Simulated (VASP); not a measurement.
# W (Fmmm) in VASP: single point with PBE

Aim: the single point of W with PBE.

Everything below comes from runs of VASP 6.6.1. Logs are shortened: lines on timing, memory, paths and dates and some standing lists are left out, and cuts for length are marked.

### 1 The cell of the first run

It takes space group Fmmm (No. 69, orthorhombic). Conventional cell: a = 3.185 Å, b = 4.470 Å, c = 4.538 Å, α = 90.00°, β = 90.00°, γ = 90.00°. Within 3.6 Å of W (site symmetry mmm) lie 14 W at 2.74 to 3.18 Å.

### 2 Single point, PBE (xy shear strain of +1.5 %)

File INCAR:

```
  PREC = Accurate
  ENCUT = 500
  EDIFF = 1E-6
  ISMEAR = -1
  SIGMA = 0.08
  LREAL = False
  LASPH = True
  NELM = 120
  ALGO = Normal
  ISIF = 2
  LWAVE = False
  LCHARG = False
  GGA = PE
  NBANDS = 13
  GGA_COMPAT = False
```

File KPOINTS:

```
regular mesh
0
Gamma
  14 14 14
```

File POSCAR:

```
W
1.0
   -1.5804098261      1.5804098261      1.5923524697
    1.5804098261     -1.5804098261      1.5923524697
    1.6042951132      1.6042951132     -1.5923524697
W
1
Direct
    0.0000000000      0.0000000000      0.0000000000
```

Potentials or basis: VASP PAW PBE potentials, release 64 (W_sv).

Launch:

```
> cat potpaw_PBE.64/W_sv/POTCAR > POTCAR
> mpirun -np 1 vasp_std > vasp.out
```

OUTCAR:

```text
PREC = Accurate
   ENCUT = 500
   EDIFF = 1E-6
   ISMEAR = -1
   LREAL = False
   LASPH = True
   NELM = 120
   ISIF = 2
   GGA = PE

 ion  position               nearest neighbor table
   1  0.000  0.000  0.000-

  LATTYP: Found a face centered orthorhombic cell.
 ALAT       =     3.1847049394
 B/A-ratio  =     1.4036069606
 C/A-ratio  =     1.4248201641

  Lattice vectors:

 A1 = (   3.1847049393,   0.0238852871,   0.0000000000)
 A2 = (   1.6042951132,   1.6042951132,   1.5923524697)
 A3 = (   1.5804098261,  -1.5804098261,   1.5923524697)

Analysis of symmetry for initial positions (statically):
=====================================================================
 Subroutine PRICEL returns:
 Original cell was already a primitive cell.

 Routine SETGRP: Setting up the symmetry group for a
 face centered orthorhombic supercell.

 Subroutine GETGRP returns: Found  8 space group operations
 (whereof  8 operations were pure point group operations)
 out of a pool of  8 trial point group operations.

The static configuration has the point symmetry D_2h.

Analysis of symmetry for dynamics (positions and initial velocities):
=====================================================================
 Subroutine PRICEL returns:
 Original cell was already a primitive cell.

 Routine SETGRP: Setting up the symmetry group for a
 face centered orthorhombic supercell.

 Subroutine GETGRP returns: Found  8 space group operations
 (whereof  8 operations were pure point group operations)
 out of a pool of  8 trial point group operations.

The dynamic configuration has the point symmetry D_2h.

 Subroutine INISYM returns: Found  8 space group operations
 (whereof  8 operations are pure point group operations),
 and found     1 'primitive' translations

----------------------------------------------------------------------------------------

                                     Primitive cell

  volume of cell :      16.1493

  direct lattice vectors                    reciprocal lattice vectors
    -1.580409826  1.580409826  1.592352470    -0.002355139  0.314018495  0.314000832
     1.580409826 -1.580409826  1.592352470     0.314018495 -0.002355139  0.314000832
     1.604295113  1.604295113 -1.592352470     0.311663357  0.311663357  0.000000000

  length of vectors
     2.744262528  2.744262528  2.771842710     0.444082970  0.444082970  0.440758546

  position of ions in fractional coordinates (direct lattice)
     0.000000000  0.000000000  0.000000000

  ion indices of the primitive-cell ions
   primitive index   ion index
                 1           1

----------------------------------------------------------------------------------------

 KPOINTS: regular mesh

Automatic generation of k-mesh.
 Grid dimensions read from file:
 generate k-points for:   14   14   14

 Generating k-lattice:

  Cartesian coordinates                     Fractional coordinates (reciprocal lattice)
    -0.000168224  0.022429893  0.022428631     0.071428571  0.000000000  0.000000000
     0.022429893 -0.000168224  0.022428631     0.000000000  0.071428571  0.000000000
     0.022261668  0.022261668  0.000000000     0.000000000  0.000000000  0.071428571

  Length of vectors
     0.031720212  0.031720212  0.031482753

  Shift w.r.t. Gamma in fractional coordinates (k-lattice)
     0.000000000  0.000000000  0.000000000

 Subroutine IBZKPT returns following result:
 ===========================================

 Found    428 irreducible k-points:

 Following reciprocal coordinates:
            Coordinates               Weight
  0.000000  0.000000  0.000000      1.000000
  0.071429  0.000000  0.000000      8.000000
  0.142857 -0.000000  0.000000      8.000000
  0.214286 -0.000000  0.000000      8.000000
  0.285714 -0.000000 -0.000000      8.000000
  0.357143 -0.000000  0.000000      8.000000
[... 16 lines left out ...]
  0.214286  0.142857  0.000000      8.000000
  0.285714  0.142857 -0.000000      8.000000
 [... further k-points ...]
   k-points           NKPTS =    428   k-points in BZ     NKDIM =    428   number of bands    NBANDS=     13
   number of dos      NEDOS =    301   number of ions     NIONS =      1
   total plane-waves  NPLWV =   8000
   dimension x,y,z NGX =    20 NGY =   20 NGZ =   20
   dimension x,y,z NGXF=    40 NGYF=   40 NGZF=   40
   ions per type =               1
   NGX,Y,Z   is equivalent  to a cutoff of  12.12, 12.12, 12.00 a.u.
   NGXF,Y,Z  is equivalent  to a cutoff of  24.23, 24.23, 23.99 a.u.
 SYSTEM =  unknown system
   PREC   = accura    normal or accurate (medium, high low for compatibility)
   ISTART =      0    job   : 0-new  1-cont  2-samecut
   ICHARG =      2    charge: 1-file 2-atom 10-const
   ISPIN  =      1    spin polarized calculation?
   LNONCOLLINEAR =      F non collinear calculations
   LSORBIT =      F    spin-orbit coupling
   LASPH  =      T    aspherical Exc in radial PAW
   ENCUT  =  500.0 eV  36.75 Ry    6.06 a.u.   5.00  5.00  5.05*2*pi/ulx,y,z
   NELM   =    120;   NELMIN=  2; NELMDL= -5     # of ELM steps
   EDIFF  = 0.1E-05   stopping-criterion for ELM
   LREAL  =      F    real-space projection
   EDIFFG = 0.1E-04   stopping-criterion for IOM
   NSW    =      0    number of steps for IOM
   IBRION =     -1    ionic relax: 0-MD 1-quasi-New 2-CG
   NFREE  =      0    steps in history (QN), initial steepest desc. (CG)
   ISIF   =      2    stress and relaxation
   ISYM   =      2    0-nonsym 1-usesym 2-fastsym
   POTIM  = 0.5000    time-step for ionic-motion
   TEBEG  =    0.0;   TEEND  =   0.0 temperature during run
   PSTRESS=    0.0 pullay stress
   NELECT =      14.0000    total number of electrons
   NUPDOWN=      -1.0000    fix difference up-down
   EMIN   =  10.00;   EMAX   =-10.00  energy-range for DOS
   EFERMI =   0.00;   METHOD = LEGACY
   ISMEAR =    -1;   SIGMA  =   0.08  broadening in eV -4-tet -1-fermi 0-gaus
   EFERMI_NEDOS =   21; number of points for ismear=-14 and -15
   IALGO  =     38    algorithm
   IMIX   =      4    mixing-type and parameters
     AMIX     =   0.40;   BMIX     =  1.00
     AMIX_MAG =   1.60;   BMIX_MAG =  1.00
  volume/ion in A,a.u.               =      16.15       108.98
  Fermi-wavevector in a.u.,A,eV,Ry     =   1.560989  2.949841 33.153126  2.436686
  Thomas-Fermi vector in A             =   2.664120
   LORBIT       =      0    0 simple, 1 ext, 2 COOP (PROOUT), +10 PAW based schemes
   GGA     = PE    functional components
   LHFCALC =     F    Hartree Fock is set to
   AEXX    =    0.0000 exact exchange contribution
   IVDW    =     0    specifies the selected vdW correction
   LEPSILON=     F    determine dielectric tensor
   LRPA    =     F    only Hartree local field effects (RPA)
 non-spin polarized calculation
  energy-cutoff  :      500.00
  volume of cell :       16.15
 maximum number of plane-waves:       424
   NGX =  9   NGY =  9   NGZ = 11

 number of electron      14.0000000 magnetization

 Free energy of the ion-electron system (eV)
  ---------------------------------------------------
  ext. energy  EPLUGINS =         0.00000000
  ---------------------------------------------------
  free energy    TOTEN  =       -12.95242625 eV

  energy without entropy =      -12.93967385  energy(sigma->0) =      -12.94605005

 E-fermi :  11.2439     XC(G=0): -13.5368

 val. band max:       11.2404988309   @ k =  -0.4286   0.5000   0.2857
 cond. band min:      11.2717769526   @ k =   0.5000   0.5000   0.2857
 fundamental gap:      0.0312781217
 Fermi energy:        11.2439015354

 k-point     1 :       0.0000    0.0000    0.0000
  band No.  band energies     occupation
      1     -63.0400      2.00000
      2     -26.6484      2.00000
      3     -26.6270      2.00000
      4     -26.6073      2.00000
      5       1.6427      2.00000
      6       9.8411      2.00000
      7       9.9667      2.00000
      8      10.1065      2.00000
      9      13.3916      0.00000
     10      13.3996      0.00000
     11      25.5165      0.00000
     12      25.6528      0.00000
     13      25.7880      0.00000

 k-point     2 :       0.0714    0.0000    0.0000
  band No.  band energies     occupation
      1     -63.0340      2.00000
      2     -26.6957      2.00000
      3     -26.6527      2.00000
      4     -26.6196      2.00000
      5       1.8836      2.00000
      6       9.7749      2.00000
      7       9.9592      2.00000
      8      10.2326      1.99999
      9      13.1688      0.00000
     10      13.3991      0.00000
     11      25.8094      0.00000
     12      26.0665      0.00000
     13      26.2689      0.00000

 k-point     3 :       0.1429   -0.0000    0.0000
  band No.  band energies     occupation
      1     -63.0169      2.00000
      2     -26.8706      2.00000
      3     -26.7072      2.00000
      4     -26.6255      2.00000
      5       2.5618      2.00000
      6       9.4320      2.00000
      7       9.7777      2.00000
      8      10.8926      1.97553
      9      12.7890      0.00000
     10      13.4220      0.00000
     11      26.2588      0.00000
     12      27.2381      0.00000
     13      27.5223      0.00000
[... 305 lines left out ...]
 k-point    23 :       0.2143    0.1429    0.0000
  band No.  band energies     occupation
      1     -62.9552      2.00000
      2     -27.4151      2.00000
      3     -26.8959      2.00000
      4     -26.7147      2.00000
      5       5.0491      2.00000
      6       8.4600      2.00000
      7       8.8369      2.00000
      8      12.4210      0.00000
      9      14.0524      0.00000
     10      14.4151      0.00000
     11      25.2316      0.00000
     12      27.1011      0.00000
     13      30.0865      0.00000

 k-point    24 :       0.2857    0.1429   -0.0000
  band No.  band energies     occupation
      1     -62.9324      2.00000
      2     -27.5905      2.00000
      3     -27.0026      2.00000
      4     -26.7206      2.00000
      5       5.6087      2.00000
      6       8.1327      2.00000
      7       9.2300      2.00000
      8      12.7838      0.00000
      9      14.2044      0.00000
     10      16.0584      0.00000
     11      23.5067      0.00000
     12      25.4554      0.00000
     13      28.7152      0.00000

 [... further k-points ...]

------------------------ aborting loop because EDIFF is reached ----------------------------------------

  FORCE on cell =-STRESS in cart. coord.  units (eV):
  Direction    XX          YY          ZZ          XY          YZ          ZX
  --------------------------------------------------------------------------------------
  -------------------------------------------------------------------------------------
  Total        0.0448641      0.0448641      0.0543025     -0.2191030      0.0000000      0.0000000
  in kB        4.4509881      4.4509881      5.3873728    -21.7373084      0.0000000      0.0000000
  external PRESSURE =       4.7631163 kB  Pullay stress =       0.0000000 kB

 VOLUME and BASIS-vectors are now :
 -----------------------------------------------------------------------------
  energy-cutoff  :      500.00
  volume of cell :       16.15
      direct lattice vectors                 reciprocal lattice vectors
    -1.580409826  1.580409826  1.592352470    -0.002355139  0.314018495  0.314000832
     1.580409826 -1.580409826  1.592352470     0.314018495 -0.002355139  0.314000832
     1.604295113  1.604295113 -1.592352470     0.311663357  0.311663357  0.000000000

 POSITION                                       TOTAL-FORCE (eV/Angst)
 -----------------------------------------------------------------------------------
      0.00000      0.00000      0.00000         0.000000      0.000000      0.000000
 -----------------------------------------------------------------------------------
    total drift:                                0.000000     -0.000000     -0.000000

  FREE ENERGIE OF THE ION-ELECTRON SYSTEM (eV)
  ---------------------------------------------------
  free  energy   TOTEN  =       -12.9524262466 eV

  energy  without entropy=      -12.9396738496  energy(sigma->0) =      -12.94605005
```

It took 84 s on 1 thread of Intel Xeon (Emerald Rapids), shared host; peak memory 0.19 GiB.

What came out:

- Free energy: -12.9524 eV
- Pressure: 0.5 GPa
- Band gap on the k mesh: zero (bands 7 and 8 overlap by 5.96 eV)

Levels at points of the mesh, in eV from the Fermi level:
```
           k point  band 4  band 5  band 6  band 7  band 8  band 9  band 10  band 11
(0.00, 0.00, 0.00)  -37.85   -9.60   -1.40   -1.28   -1.14    2.15     2.16    14.27
(0.50, 0.00, 0.00)  -37.88   -6.22   -3.55    0.55    2.03    2.98     5.91    10.72
(0.50, 0.50, 0.00)  -37.89   -6.21   -3.51    0.67    1.94    2.86     6.01    10.91
(0.00, 0.00, 0.50)  -37.86   -6.24   -3.59    0.43    2.13    3.10     5.81    10.51
(0.50, 0.50, 0.50)  -38.69   -5.76   -5.75    4.80    4.96    5.12     7.95     8.03
```

Caveat: the cell differs from its parent crystal (xy shear strain of +1.5 %); spin-orbit coupling is left out, which moves the levels of the heavy elements.

The gap in the log of VASP goes by the Fermi energy; the results here count the filled bands.